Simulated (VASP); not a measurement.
ZnS, 2 atoms in the cell. Symmetry: F-43m, No. 216, cubic system. Conventional cell: a = 5.387 Å, b = 5.387 Å, c = 5.387 Å, α = 90.00°, β = 90.00°, γ = 90.00°. Zn (site symmetry -43m) has 4 S at 2.33 Å within 3.1 Å. S (site symmetry -43m) has 4 Zn at 2.33 Å within 3.1 Å. 

| Item | Value |
| --- | --- |
| Program | VASP 6.6.1 |
| Task | single point |
| Functional | PBE |
| Dispersion | D3(BJ) |
| Potentials or basis | VASP PAW PBE potentials, release 64 (Zn, S) |
| Cutoff | 500 eV |
| k mesh | 6 × 6 × 6 |
| Occupations | gaussian, width 0.1 eV |
| Spin | no spin polarisation |
| Dipole correction | no |
| Further INCAR settings | ALGO = Normal; EDIFF = 1e-06; NBANDS = 16 |

Potentials or basis: VASP PAW PBE potentials, release 64 (Zn, S).

The run is started by

```sh
$ cat potpaw_PBE.64/Zn/POTCAR potpaw_PBE.64/S/POTCAR > POTCAR
$ mpirun -np 1 vasp_std > vasp.out
```

Hardware: 1 thread of Intel Xeon 8481C, with other jobs on the host.

Task: How long does it take, and how much memory?

Result: Run time: 9.9 s on 1 thread of Intel Xeon 8481C, on a shared host, peak memory 0.16 GiB. Counts: scf iterations 12, k points 16.
